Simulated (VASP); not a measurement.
# CoSi2 (I4mm) in VASP: a series of runs, part 2 of 2

VASP 6.6.1. The steps go on from the part before.

## 5. Single point, PBEsol (atoms displaced along a vibrational mode, the cell strained)

Contents of INCAR:

```
SYSTEM = CoSi2
PREC = Accurate
ENCUT = 520
EDIFF = 1E-6
ISMEAR = 0
SIGMA = 0.15
LREAL = .FALSE.
LASPH = .TRUE.
NELM = 60
ALGO = Normal
ISIF = 2
LWAVE = .FALSE.
LCHARG = .FALSE.
GGA = PS
NBANDS = 16
```

Contents of KPOINTS:

```
regular mesh
0
G
  14 14 14
  0 0 0
```

Contents of POSCAR:

```
CoSi2
1.0
    0.0000000000      2.5899443453      2.5899443453
    2.5899443453      0.0000000000      2.5899443453
    2.5899443453      2.5899443453      0.0000000000
Co Si
1 2
Direct
    0.0160744693     -0.0160744693     -0.0160744693
    0.2331347727      0.2668652273      0.2668652273
    0.7331347727      0.7668652273      0.7668652273
```

Potentials or basis: VASP PAW PBE potentials, release 64 (Co, Si).

Launch:

```
$ cat potpaw_PBE.64/Co/POTCAR potpaw_PBE.64/Si/POTCAR > POTCAR
$ mpirun -np 1 vasp_std > vasp.out
```

OUTCAR:

```text
SYSTEM = CoSi2
   PREC = Accurate
   ENCUT = 520
   EDIFF = 1E-6
   ISMEAR = 0
   LREAL = .FALSE.
   LASPH = .TRUE.
   NELM = 60
   ISIF = 2
   GGA = PS

 ion  position               nearest neighbor table
   1  0.016  0.984  0.984-   3 2.15   3 2.15   2 2.15   2 2.15   3 2.35   3 2.35   2 2.35   2 2.35

   2  0.233  0.267  0.267-   1 2.15   1 2.15   1 2.35   1 2.35   3 2.59   3 2.59   3 2.59   3 2.59
                             3 2.59   3 2.59
   3  0.733  0.767  0.767-   1 2.15   1 2.15   1 2.35   1 2.35   2 2.59   2 2.59   2 2.59   2 2.59
                             2 2.59   2 2.59

  LATTYP: Found a face centered cubic cell.
 ALAT       =     5.1798886906

  Lattice vectors:

 A1 = (   0.0000000000,   2.5899443453,   2.5899443453)
 A2 = (   2.5899443453,   0.0000000000,   2.5899443453)
 A3 = (   2.5899443453,   2.5899443453,   0.0000000000)

Analysis of symmetry for initial positions (statically):
=====================================================================
 Subroutine PRICEL returns:
 Original cell was already a primitive cell.

 Routine SETGRP: Setting up the symmetry group for a
 face centered cubic supercell.

 Subroutine GETGRP returns: Found  8 space group operations
 (whereof  8 operations were pure point group operations)
 out of a pool of 48 trial point group operations.

The static configuration has the point symmetry C_4v.

Analysis of symmetry for dynamics (positions and initial velocities):
=====================================================================
 Subroutine PRICEL returns:
 Original cell was already a primitive cell.

 Routine SETGRP: Setting up the symmetry group for a
 face centered cubic supercell.

 Subroutine GETGRP returns: Found  8 space group operations
 (whereof  8 operations were pure point group operations)
 out of a pool of 48 trial point group operations.

The dynamic configuration has the point symmetry C_4v.

 Subroutine INISYM returns: Found  8 space group operations
 (whereof  8 operations are pure point group operations),
 and found     1 'primitive' translations

----------------------------------------------------------------------------------------

                                     Primitive cell

  volume of cell :      34.7457

  direct lattice vectors                    reciprocal lattice vectors
     0.000000000  2.589944345  2.589944345    -0.193054341  0.193054341  0.193054341
     2.589944345  0.000000000  2.589944345     0.193054341 -0.193054341  0.193054341
     2.589944345  2.589944345  0.000000000     0.193054341  0.193054341 -0.193054341

  length of vectors
     3.662734419  3.662734419  3.662734419     0.334379928  0.334379928  0.334379928

  position of ions in fractional coordinates (direct lattice)
     0.016074469  0.983925531  0.983925531
     0.233134773  0.266865227  0.266865227
     0.733134773  0.766865227  0.766865227

  ion indices of the primitive-cell ions
   primitive index   ion index
                 1           1
                 2           2
                 3           3

----------------------------------------------------------------------------------------

 KPOINTS: regular mesh

Automatic generation of k-mesh.
 Grid dimensions read from file:
 generate k-points for:   14   14   14

 Generating k-lattice:

  Cartesian coordinates                     Fractional coordinates (reciprocal lattice)
    -0.013789596  0.013789596  0.013789596     0.071428571  0.000000000  0.000000000
     0.013789596 -0.013789596  0.013789596     0.000000000  0.071428571  0.000000000
     0.013789596  0.013789596 -0.013789596     0.000000000  0.000000000  0.071428571

  Length of vectors
     0.023884281  0.023884281  0.023884281

  Shift w.r.t. Gamma in fractional coordinates (k-lattice)
     0.000000000  0.000000000  0.000000000

 Subroutine IBZKPT returns following result:
 ===========================================

 Found    244 irreducible k-points:

 Following reciprocal coordinates:
            Coordinates               Weight
  0.000000  0.000000  0.000000      1.000000
  0.071429  0.000000  0.000000      8.000000
  0.142857  0.000000  0.000000      8.000000
  0.214286  0.000000  0.000000      8.000000
  0.285714  0.000000  0.000000      8.000000
  0.357143  0.000000  0.000000      8.000000
[... 16 lines left out ...]
 -0.428571  0.071429  0.000000     16.000000
  0.000000 -0.428571  0.071429      8.000000
 [... further k-points ...]
   k-points           NKPTS =    244   k-points in BZ     NKDIM =    244   number of bands    NBANDS=     16
   number of dos      NEDOS =    301   number of ions     NIONS =      3
   total plane-waves  NPLWV =  21952
   dimension x,y,z NGX =    28 NGY =   28 NGZ =   28
   dimension x,y,z NGXF=    56 NGYF=   56 NGZF=   56
   ions per type =               1   2
   NGX,Y,Z   is equivalent  to a cutoff of  12.71, 12.71, 12.71 a.u.
   NGXF,Y,Z  is equivalent  to a cutoff of  25.42, 25.42, 25.42 a.u.
 SYSTEM =  CoSi2
   PREC   = accura    normal or accurate (medium, high low for compatibility)
   ISTART =      0    job   : 0-new  1-cont  2-samecut
   ICHARG =      2    charge: 1-file 2-atom 10-const
   ISPIN  =      1    spin polarized calculation?
   LNONCOLLINEAR =      F non collinear calculations
   LSORBIT =      F    spin-orbit coupling
   LASPH  =      T    aspherical Exc in radial PAW
   ENCUT  =  520.0 eV  38.22 Ry    6.18 a.u.   6.81  6.81  6.81*2*pi/ulx,y,z
   NELM   =     60;   NELMIN=  2; NELMDL= -5     # of ELM steps
   EDIFF  = 0.1E-05   stopping-criterion for ELM
   LREAL  =      F    real-space projection
   EDIFFG = 0.1E-04   stopping-criterion for IOM
   NSW    =      0    number of steps for IOM
   IBRION =     -1    ionic relax: 0-MD 1-quasi-New 2-CG
   NFREE  =      0    steps in history (QN), initial steepest desc. (CG)
   ISIF   =      2    stress and relaxation
   ISYM   =      2    0-nonsym 1-usesym 2-fastsym
   POTIM  = 0.5000    time-step for ionic-motion
   TEBEG  =    0.0;   TEEND  =   0.0 temperature during run
   PSTRESS=    0.0 pullay stress
   NELECT =      17.0000    total number of electrons
   NUPDOWN=      -1.0000    fix difference up-down
   EMIN   =  10.00;   EMAX   =-10.00  energy-range for DOS
   EFERMI =   0.00;   METHOD = LEGACY
   ISMEAR =     0;   SIGMA  =   0.15  broadening in eV -4-tet -1-fermi 0-gaus
   EFERMI_NEDOS =   21; number of points for ismear=-14 and -15
   IALGO  =     38    algorithm
   IMIX   =      4    mixing-type and parameters
     AMIX     =   0.40;   BMIX     =  1.00
     AMIX_MAG =   1.60;   BMIX_MAG =  1.00
  volume/ion in A,a.u.               =      11.58        78.16
  Fermi-wavevector in a.u.,A,eV,Ry     =   1.290003  2.437752 22.641559  1.664108
  Thomas-Fermi vector in A             =   2.421861
   LORBIT       =      0    0 simple, 1 ext, 2 COOP (PROOUT), +10 PAW based schemes
   GGA     = PS    functional components
   LHFCALC =     F    Hartree Fock is set to
   AEXX    =    0.0000 exact exchange contribution
   IVDW    =     0    specifies the selected vdW correction
   LEPSILON=     F    determine dielectric tensor
   LRPA    =     F    only Hartree local field effects (RPA)
 non-spin polarized calculation
 Gauss-broadening in eV      SIGMA  =   0.15
  energy-cutoff  :      520.00
  volume of cell :       34.75
 maximum number of plane-waves:       960
   NGX = 13   NGY = 13   NGZ = 13

 number of electron      16.9999997 magnetization

 Free energy of the ion-electron system (eV)
  ---------------------------------------------------
  ext. energy  EPLUGINS =         0.00000000
  ---------------------------------------------------
  free energy    TOTEN  =       -20.60195426 eV

  energy without entropy =      -20.59116201  energy(sigma->0) =      -20.59655814

 E-fermi :  11.4276     XC(G=0): -12.3156

 val. band max:       11.4216937681   @ k =   0.2143   0.1429   0.0000
 cond. band min:      11.4321832301   @ k =   0.4286   0.2143   0.0714
 fundamental gap:      0.0104894620
 Fermi energy:        11.4276210548

 k-point     1 :       0.0000    0.0000    0.0000
  band No.  band energies     occupation
      1      -2.5073      2.00000
      2       6.7988      2.00000
      3       6.8712      2.00000
      4       6.8712      2.00000
      5       9.0696      2.00000
      6       9.1166      2.00000
[... 433 lines left out ...]
      3       7.1404      2.00000
      4       7.3831      2.00000
      5       8.8194      2.00000
      6       9.1235      2.00000
[... 8 lines left out ...]
     15      21.7304      0.00000
     16      22.7504      0.00000

 [... further k-points ...]

------------------------ aborting loop because EDIFF is reached ----------------------------------------

  FORCE on cell =-STRESS in cart. coord.  units (eV):
  Direction    XX          YY          ZZ          XY          YZ          ZX
  --------------------------------------------------------------------------------------
  -------------------------------------------------------------------------------------
  Total        4.1517546      4.6980677      4.6980677     -0.0000000     -0.0000000      0.0000000
  in kB      191.4436489    216.6349698    216.6349698     -0.0000000     -0.0000000      0.0000000
  external PRESSURE =     208.2378629 kB  Pullay stress =       0.0000000 kB

 VOLUME and BASIS-vectors are now :
 -----------------------------------------------------------------------------
  energy-cutoff  :      520.00
  volume of cell :       34.75
      direct lattice vectors                 reciprocal lattice vectors
     0.000000000  2.589944345  2.589944345    -0.193054341  0.193054341  0.193054341
     2.589944345  0.000000000  2.589944345     0.193054341 -0.193054341  0.193054341
     2.589944345  2.589944345  0.000000000     0.193054341  0.193054341 -0.193054341

 POSITION                                       TOTAL-FORCE (eV/Angst)
 -----------------------------------------------------------------------------------
      5.09662      2.58994      2.58994         2.850530      0.000000      0.000000
      1.38233      1.29497      1.29497        -1.425265      0.000000      0.000000
      3.97228      3.88492      3.88492        -1.425265      0.000000      0.000000
 -----------------------------------------------------------------------------------
    total drift:                                0.000157     -0.000002     -0.000001

  FREE ENERGIE OF THE ION-ELECTRON SYSTEM (eV)
  ---------------------------------------------------
  free  energy   TOTEN  =       -20.6019542555 eV

  energy  without entropy=      -20.5911620149  energy(sigma->0) =      -20.59655814
```

OSZICAR:

```text
N       E                     dE             d eps       ncg     rms          rms(c)
DAV:   1     0.617763694807E+02    0.61776E+02   -0.68868E+03  7832   0.104E+03
DAV:   2    -0.188084393907E+02   -0.80585E+02   -0.71925E+02  8680   0.209E+02
DAV:   3    -0.221219891494E+02   -0.33135E+01   -0.32598E+01 10400   0.467E+01
DAV:   4    -0.221765478117E+02   -0.54559E-01   -0.54529E-01  9216   0.573E+00
DAV:   5    -0.221781673416E+02   -0.16195E-02   -0.16195E-02 10560   0.102E+00    0.165E+01
DAV:   6    -0.246475758249E+02   -0.24694E+01   -0.21751E+01  8376   0.100E+02    0.149E+01
DAV:   7    -0.206867137415E+02    0.39609E+01   -0.10063E+01  9920   0.789E+01    0.425E+00
DAV:   8    -0.206289997644E+02    0.57714E-01   -0.57013E-01  8672   0.452E+00    0.171E+00
DAV:   9    -0.206022605053E+02    0.26739E-01   -0.78698E-02 10232   0.546E+00    0.503E-01
DAV:  10    -0.206022778268E+02   -0.17321E-04   -0.75573E-03 10536   0.142E+00    0.193E-01
DAV:  11    -0.206019543002E+02    0.32353E-03   -0.13516E-03  9992   0.742E-01    0.553E-02
DAV:  12    -0.206019559754E+02   -0.16752E-05   -0.83140E-05 11080   0.105E-01    0.160E-02
DAV:  13    -0.206019542735E+02    0.17019E-05   -0.77185E-06 10688   0.521E-02    0.643E-03
DAV:  14    -0.206019542555E+02    0.17982E-07   -0.77225E-07  5024   0.987E-03
   1 F= -.20601954E+02 E0= -.20596558E+02  d E =-.107922E-01
```

It took 3.3 min on 1 thread of Intel Xeon 8259CL, shared host; peak memory 0.26 GiB.

What came out:

```
Free energy            : -20.6020 eV
Pressure               : 20.8 GPa
Largest force          : 2.851 eV/Å
Band gap on the k mesh : zero (an odd number of electrons rules out a gap without spin polarisation)
```

Forces on the atoms (eV/Å):
```
Co   2.851  0.000  0.000
Si  -1.425  0.000  0.000
Si  -1.425  0.000  0.000
```

Caveat: the cell differs from its parent crystal (atoms displaced along a vibrational mode, the cell strained); the cell stands under pressure; the PAW data sets were made with another functional, which shifts forces and pressure a little; the run has no spin polarisation. Spin polarisation is off, so any magnetic state and its effect on volume and gap are missing.

## 6. Summary

```tsv
cell	gap on the mesh (eV)	pressure (GPa)	largest force (eV/Å)
a = 3.851 Å, angles 60.0°, 3 atoms, atomic positions A	none	-10.8	1.25
a = 3.851 Å, angles 60.0°, 3 atoms, atomic positions B	none	-9.9	1.67
a = 3.663 Å, angles 60.0°, 3 atoms, atomic positions A	none	19.4	2.14
a = 3.663 Å, angles 60.0°, 3 atoms, atomic positions B	none	20.8	2.85
```

Alike in all rows: task single point; level PBEsol; potentials or basis VASP PAW PBE potentials, release 64 (Co, Si); no spin polarisation; k mesh 14 × 14 × 14; cutoff (eV) 520; smearing gaussian 0.15 eV.

Caveats: the PAW data sets were made with another functional, which shifts forces and pressure a little; the run has no spin polarisation; the cell stands under tension (at least some runs); the cell stands under pressure (at least some runs).

Absolute energies hang on the potentials; compare differences alone.

The gap in the log of VASP goes by the Fermi energy; the results here count the filled bands.